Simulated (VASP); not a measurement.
# NaTb2Sc2FeO9 (P4/mmm) in VASP: relaxation of cell and atoms with PBE

Aim: the relaxation of cell and atoms of NaTb2Sc2FeO9 with PBE.

All numbers are computed with VASP 6.6.1; they aren't measurements. Logs are shortened: lines on timing, memory, paths and dates and some standing lists are left out, and cuts for length are marked.

**1. The cell of the first run**

The structure is tetragonal, space group P4/mmm (No. 123). Conventional cell: a = 3.868 Å, b = 3.868 Å, c = 12.369 Å, α = 90.00°, β = 90.00°, γ = 90.00°. Within 3.6 Å of Na (site symmetry 4/mmm) lie 12 O at 2.74 to 3.26 Å and 8 Sc at 3.40 Å. Within 3.1 Å of Tb (site symmetry 4mm) lie 12 O at 2.36 to 2.94 Å. Sc (site symmetry 4mm) has 6 O at 2.02 to 2.40 Å within 2.7 Å. Fe (site symmetry 4/mmm) has 6 O at 1.77 to 1.93 Å within 2.3 Å. O (site symmetry mmm) has 2 Fe at 1.93 Å and 8 O at 2.62 to 2.74 Å within 2.8 Å. Within 2.3 Å of O (site symmetry 4mm) lie 1 Fe at 1.77 Å. Within 2.8 Å of O (site symmetry 2mm) lie 2 Sc at 2.03 Å and 2 Tb at 2.36 Å and 6 O at 2.64 to 2.74 Å. Within 2.8 Å of O (site symmetry 4/mmm) lie 2 Sc at 2.02 Å and 4 Na at 2.74 Å.

**2. Relaxation of cell and atoms, PBE, collinear spin**

INCAR

```
SYSTEM = NaTb2Sc2FeO9
PREC = Accurate ; ENCUT = 600
EDIFF = 1E-7 ; ISMEAR = 0
SIGMA = 0.1 ; LREAL = .FALSE.
LASPH = .TRUE. ; NELM = 200
ALGO = Normal ; ISIF = 3
LWAVE = .FALSE. ; LCHARG = .FALSE.
ISPIN = 2 ; MAGMOM = 0 0 0 0 0 2.66 0.21 0.26 0.26 0.21 0 0 0 0 0
LORBIT = 11 ; LMAXMIX = 6
GGA = PE ; IBRION = 2
NSW = 100 ; EDIFFG = -0.01
GGA_COMPAT = .FALSE. ; NELMIN = 4
KPAR = 4
```

KPOINTS

```
Automatic mesh
0
G
  8 8 4
  0 0 0
```

POSCAR

```
NaTb2Sc2FeO9
1.0
    3.8681478155      0.0000000000      0.0000000000
    0.0000000000      3.8681478155      0.0000000000
    0.0000000000      0.0000000000     12.3688711898
Na Tb Sc Fe O
1 2 2 1 9
Direct
    0.0000000000      0.0000000000      0.5000000000
    0.0000000000      0.0000000000      0.8214367893
    0.0000000000      0.0000000000      0.1785632107
    0.5000000000      0.5000000000      0.3370417595
    0.5000000000      0.5000000000      0.6629582405
    0.5000000000      0.5000000000      0.0000000000
    0.0000000000      0.5000000000      0.0000000000
    0.5000000000      0.5000000000      0.8570867995
    0.5000000000      0.5000000000      0.1429132005
    0.5000000000      0.0000000000      0.0000000000
    0.0000000000      0.5000000000      0.2878894055
    0.0000000000      0.5000000000      0.7121105945
    0.5000000000      0.5000000000      0.5000000000
    0.5000000000      0.0000000000      0.2878894055
    0.5000000000      0.0000000000      0.7121105945
```

Potentials or basis: VASP PAW PBE potentials, release 64 (Na_pv, Tb_3, Sc_sv, Fe, O), 4f in core.

Command:

```bash
> cat potpaw_PBE.64/Na_pv/POTCAR potpaw_PBE.64/Tb_3/POTCAR potpaw_PBE.64/Sc_sv/POTCAR potpaw_PBE.64/Fe/POTCAR potpaw_PBE.64/O/POTCAR > POTCAR
> mpirun -np 4 vasp_std > vasp.out
```

OUTCAR:

```text
SYSTEM = NaTb2Sc2FeO9
   PREC = Accurate
   ENCUT = 600
   EDIFF = 1E-7
   ISMEAR = 0
   LREAL = .FALSE.
   LASPH = .TRUE.
   NELM = 200
   ISIF = 3
   ISPIN = 2
   LORBIT = 11
   GGA = PE
   IBRION = 2
   NSW = 100
   EDIFFG = -0.01
   NELMIN = 4

 ion  position               nearest neighbor table
   1  0.000  0.000  0.500-
   2  0.000  0.000  0.821-  12 2.36  15 2.36  12 2.36  15 2.36   8 2.77   8 2.77   8 2.77   8 2.77
                             5 3.37   5 3.37   5 3.37   5 3.37
   3  0.000  0.000  0.179-  11 2.36  14 2.36  11 2.36  14 2.36   9 2.77   9 2.77   9 2.77   9 2.77
                             4 3.37   4 3.37   4 3.37   4 3.37
   4  0.500  0.500  0.337-  13 2.02  11 2.03  14 2.03  14 2.03  11 2.03   9 2.40   3 3.37   3 3.37
                             3 3.37   3 3.37
   5  0.500  0.500  0.663-  13 2.02  12 2.03  15 2.03  15 2.03  12 2.03   8 2.40   2 3.37   2 3.37
                             2 3.37   2 3.37
   6  0.500  0.500  0.000-   8 1.77   9 1.77   7 1.93  10 1.93  10 1.93   7 1.93
   7  0.000  0.500  0.000-   6 1.93   6 1.93
   8  0.500  0.500  0.857-   6 1.77   5 2.40   2 2.77   2 2.77   2 2.77   2 2.77
   9  0.500  0.500  0.143-   6 1.77   4 2.40   3 2.77   3 2.77   3 2.77   3 2.77
  10  0.500  0.000  0.000-   6 1.93   6 1.93
  11  0.000  0.500  0.288-   4 2.03   4 2.03   3 2.36   3 2.36
  12  0.000  0.500  0.712-   5 2.03   5 2.03   2 2.36   2 2.36
  13  0.500  0.500  0.500-   4 2.02   5 2.02
  14  0.500  0.000  0.288-   4 2.03   4 2.03   3 2.36   3 2.36
  15  0.500  0.000  0.712-   5 2.03   5 2.03   2 2.36   2 2.36

  LATTYP: Found a simple tetragonal cell.
 ALAT       =     3.8681478155
 C/A-ratio  =     3.1976211303

  Lattice vectors:

 A1 = (   3.8681478155,   0.0000000000,   0.0000000000)
 A2 = (   0.0000000000,   3.8681478155,   0.0000000000)
 A3 = (   0.0000000000,   0.0000000000,  12.3688711898)

Analysis of symmetry for initial positions (statically):
=====================================================================
 Subroutine PRICEL returns:
 Original cell was already a primitive cell.

 Routine SETGRP: Setting up the symmetry group for a
 simple tetragonal supercell.

 Subroutine GETGRP returns: Found 16 space group operations
 (whereof 16 operations were pure point group operations)
 out of a pool of 16 trial point group operations.

The static configuration has the point symmetry D_4h.

Analysis of symmetry for dynamics (positions and initial velocities):
=====================================================================
 Subroutine PRICEL returns:
 Original cell was already a primitive cell.

 Routine SETGRP: Setting up the symmetry group for a
 simple tetragonal supercell.

 Subroutine GETGRP returns: Found 16 space group operations
 (whereof 16 operations were pure point group operations)
 out of a pool of 16 trial point group operations.

The dynamic configuration has the point symmetry D_4h.

[... 196 lines left out ...]
  Total        0.2655443      0.2655443      0.6975253      0.0000000     -0.0000000      0.0000000
  in kB        2.2988539      2.2988539      6.0385737      0.0000000     -0.0000000      0.0000000
  external PRESSURE =       3.5454271 kB  Pullay stress =       0.0000000 kB
[... 330 lines left out ...]
--------------------------------------- Ionic step        8  -------------------------------------------

 number of electron     108.9999997 magnetization       3.5888610

 Free energy of the ion-electron system (eV)
  ---------------------------------------------------
  ext. energy  EPLUGINS =         0.00000000
  ---------------------------------------------------
  free energy    TOTEN  =      -115.63830818 eV

  energy without entropy =     -115.62567305  energy(sigma->0) =     -115.63199062

 E-fermi :   2.6840     XC(G=0): -10.7970

 val. band max:        2.6832678442   @ k =   0.3750   0.3750   0.0000
 cond. band min:       2.6924840954   @ k =   0.3750   0.3750   0.2500
 fundamental gap:      0.0092162512
 Fermi energy:         2.6839500454

 spin component 1

 k-point     1 :       0.0000    0.0000    0.0000
  band No.  band energies     occupation
      1     -44.1944      1.00000
      2     -44.1928      1.00000
      3     -23.0708      1.00000
      4     -22.9737      1.00000
      5     -22.9381      1.00000
      6     -22.9381      1.00000
[... 1645 lines left out ...]
     65       8.5669      0.00000
     66       8.7368      0.00000

 [... further k-points ...]

 spin component 2

 k-point     1 :       0.0000    0.0000    0.0000
  band No.  band energies     occupation
      1     -44.1944      1.00000
      2     -44.1928      1.00000
      3     -23.0715      1.00000
      4     -22.9744      1.00000
      5     -22.9374      1.00000
      6     -22.9374      1.00000
[... 1645 lines left out ...]
     65       8.6251      0.00000
     66       8.7782      0.00000

 [... further k-points ...]

 [bands above 66 left out]

------------------------ aborting loop because EDIFF is reached ----------------------------------------

  FORCE on cell =-STRESS in cart. coord.  units (eV):
  Direction    XX          YY          ZZ          XY          YZ          ZX
  --------------------------------------------------------------------------------------
  -------------------------------------------------------------------------------------
  Total        0.0063169      0.0063169     -0.0292923      0.0000000      0.0000000      0.0000000
  in kB        0.0545947      0.0545947     -0.2531631      0.0000000      0.0000000      0.0000000
  external PRESSURE =      -0.0479912 kB  Pullay stress =       0.0000000 kB
[... 30 lines left out ...]
  FREE ENERGIE OF THE ION-ELECTRON SYSTEM (eV)
  ---------------------------------------------------
  free  energy   TOTEN  =      -115.6383081799 eV

  energy  without entropy=     -115.6256730510  energy(sigma->0) =     -115.63199062

 reached required accuracy - stopping structural energy minimisation

 total charge

# of ion       s       p       d       tot
------------------------------------------
    1        0.037   5.969   0.000   6.006
    2        0.217   6.437   1.026   7.680
    3        0.217   6.437   1.026   7.680
    4        2.238   6.293   1.200   9.732
    5        2.238   6.293   1.200   9.732
    6        0.467   0.818   6.066   7.350
    7        1.570   3.374   0.000   4.944
    8        1.577   3.402   0.000   4.979
    9        1.577   3.402   0.000   4.979
   10        1.570   3.374   0.000   4.944
   11        1.561   3.517   0.000   5.078
   12        1.561   3.517   0.000   5.078
   13        1.555   3.449   0.000   5.004
   14        1.561   3.517   0.000   5.078
   15        1.561   3.517   0.000   5.078
--------------------------------------------------
tot         19.506  63.315  10.519  93.340

 magnetization (x)

# of ion       s       p       d       tot
------------------------------------------
    1       -0.000   0.000   0.000  -0.000
    2        0.000   0.005   0.006   0.011
    3        0.000   0.005   0.006   0.011
    4        0.000   0.001  -0.001   0.000
    5        0.000   0.001  -0.001   0.000
    6        0.012   0.004   2.493   2.509
    7        0.008   0.132   0.000   0.140
    8        0.003   0.213   0.000   0.217
    9        0.003   0.213   0.000   0.217
   10        0.008   0.132   0.000   0.140
   11        0.001   0.022   0.000   0.022
   12        0.001   0.022   0.000   0.022
   13       -0.000   0.001   0.000   0.001
   14        0.001   0.022   0.000   0.022
   15        0.001   0.022   0.000   0.022
--------------------------------------------------
tot          0.038   0.795   2.503   3.335
```

OSZICAR:

```text
N       E                     dE             d eps       ncg     rms          rms(c)
DAV:   1     0.182263500505E+04    0.18226E+04   -0.53846E+04 12084   0.196E+03
DAV:   2     0.265657174241E+03   -0.15570E+04   -0.15097E+04 12188   0.621E+02
[... 94 lines left out ...]
DAV:   4    -0.115638312665E+03    0.45710E-05   -0.12311E-05 18234   0.469E-02    0.270E-02
DAV:   5    -0.115638308845E+03    0.38200E-05   -0.15691E-05 16954   0.359E-02    0.113E-02
DAV:   6    -0.115638308583E+03    0.26250E-06   -0.49326E-06 17820   0.190E-02    0.252E-03
DAV:   7    -0.115638308385E+03    0.19760E-06   -0.45670E-07 12059   0.436E-03    0.148E-03
DAV:   8    -0.115638308205E+03    0.18069E-06   -0.11372E-07  8155   0.296E-03    0.107E-03
DAV:   9    -0.115638308180E+03    0.24813E-07   -0.43752E-08  7633   0.266E-03
   8 F= -.11563831E+03 E0= -.11563199E+03  d E =-.378541E-04  mag=     3.5889
```

Wall time 42 min (4 MPI ranks of Intel Xeon Platinum 8488C (Sapphire Rapids), shared host); peak memory 1.1 GiB.

Results:

```
Free energy                                           : -115.6383 eV
Relaxed volume                                        : 12.36 Å³/atom
Relaxed cell                                          : a = 3.864 Å, b = 3.864 Å, c = 12.414 Å, α = 90.00°, β = 90.00°, γ = 90.00°
Space group after relaxing (to 0.1 Å)                 : P4/mmm (No. 123)
Energy gained by relaxing                             : 0.1 meV/atom
Ionic steps                                           : 8
Pressure after relaxing                               : 0.0 GPa
Largest force after relaxing                          : 0.005 eV/Å
Net moment                                            : 3.59 μB per cell
Site moments                                          : Na -0.00; Tb +0.01; Sc +0.00; Fe +2.51; O +0.14, +0.22, +0.02, +0.00 (each value once) μB
Valence electrons inside the program's atomic spheres : Na 6.01; Tb 7.68; Sc 9.73; Fe 7.35; O 4.94, 4.98, 5.08, 5.00 (each value once)
```

Forces in eV/Å, atoms in the order of the input:
```
Na   0.000  0.000  0.000
Tb   0.000  0.000  0.004
Tb   0.000  0.000 -0.004
Sc   0.000  0.000 -0.003
Sc   0.000  0.000  0.003
Fe   0.000  0.000  0.000
O    0.000  0.000  0.000
O    0.000  0.000 -0.003
O    0.000  0.000  0.003
O    0.000  0.000  0.000
O    0.000  0.000 -0.005
O    0.000  0.000  0.005
O    0.000  0.000  0.000
O    0.000  0.000 -0.005
O    0.000  0.000  0.005
```

Step by step:
```csv
step,energy change (eV),largest force (eV/Å),pressure (GPa),volume (Å³)
1,0.0000,0.0816,0.35,185.07
2,-0.0006,0.0990,-0.40,185.80
3,-0.0011,0.0369,-0.09,185.50
4,-0.0015,0.0219,-0.04,185.43
5,-0.0017,0.0473,0.05,185.31
6,-0.0018,0.0186,-0.02,185.37
7,-0.0019,0.0129,0.01,185.35
8,-0.0019,0.0052,0.00,185.38
```

Final structure:
```yaml
crystal:
  lattice:
    - [3.86434, 0.00000, 0.00000]
    - [0.00000, 3.86434, 0.00000]
    - [0.00000, 0.00000, 12.41407]
  atoms:
    - { symbol: Na, position: [0.00000, 0.00000, 0.50000] }
    - { symbol: Tb, position: [0.00000, 0.00000, 0.82195] }
    - { symbol: Tb, position: [0.00000, 0.00000, 0.17805] }
    - { symbol: Sc, position: [0.50000, 0.50000, 0.33736] }
    - { symbol: Sc, position: [0.50000, 0.50000, 0.66264] }
    - { symbol: Fe, position: [0.50000, 0.50000, 0.00000] }
    - { symbol: O, position: [0.00000, 0.50000, 0.00000] }
    - { symbol: O, position: [0.50000, 0.50000, 0.85732] }
    - { symbol: O, position: [0.50000, 0.50000, 0.14268] }
    - { symbol: O, position: [0.50000, 0.00000, 0.00000] }
    - { symbol: O, position: [0.00000, 0.50000, 0.28746] }
    - { symbol: O, position: [0.00000, 0.50000, 0.71254] }
    - { symbol: O, position: [0.50000, 0.50000, 0.50000] }
    - { symbol: O, position: [0.50000, 0.00000, 0.28746] }
    - { symbol: O, position: [0.50000, 0.00000, 0.71254] }
```

Levels at points of the mesh, in eV from the Fermi level:
Spin up:
| k point | band 53 | band 54 | band 55 | band 56 | band 57 | band 58 | band 59 | band 60 |
| --- | --- | --- | --- | --- | --- | --- | --- | --- |
| (0.00, 0.00, 0.00) | -0.72 | -0.36 | -0.36 | -0.20 | -0.20 | 1.01 | 3.50 | 4.30 |
| (0.50, 0.00, 0.00) | -0.76 | -0.66 | -0.57 | -0.51 | -0.24 | 2.85 | 4.41 | 4.95 |
| (0.50, 0.50, 0.00) | -0.62 | -0.40 | -0.25 | -0.25 | 2.72 | 2.88 | 4.98 | 4.98 |
| (0.00, 0.00, 0.50) | -0.88 | -0.44 | -0.44 | -0.16 | -0.16 | 1.08 | 3.59 | 4.30 |
| (0.50, 0.00, 0.50) | -0.82 | -0.76 | -0.55 | -0.48 | -0.15 | 2.91 | 4.34 | 5.07 |
| (0.50, 0.50, 0.50) | -0.62 | -0.40 | -0.18 | -0.18 | 2.81 | 2.88 | 4.98 | 4.98 |
Spin down:
```tsv
k point	band 51	band 52	band 53	band 54	band 55	band 56
(0.00, 0.00, 0.00)	-0.58	-0.44	-0.18	-0.18	0.39	1.32
(0.50, 0.00, 0.00)	-0.53	-0.43	0.04	1.13	1.18	1.24
(0.50, 0.50, 0.00)	0.05	0.13	0.13	1.24	1.39	1.39
(0.00, 0.00, 0.50)	-0.61	-0.44	-0.23	-0.23	0.39	1.32
(0.50, 0.00, 0.50)	-0.62	-0.58	0.07	1.13	1.18	1.25
(0.50, 0.50, 0.50)	0.05	0.16	0.16	1.24	1.39	1.39
```

Caveat: the magnetic or orbital state may not be the lowest; spin-orbit coupling is left out, which moves the levels of the heavy elements; the 4f electrons are frozen in the core, so they carry no moment and show no levels; a cell with one magnetic atom can't hold antiferromagnetic order, which such compounds often take; semilocal functionals often make such compounds metallic where correlation or magnetic order opens a gap, which also shifts bond lengths. With open d or f shells a metallic result of PBE can be an artefact of self-interaction; +U or a hybrid may open a gap.
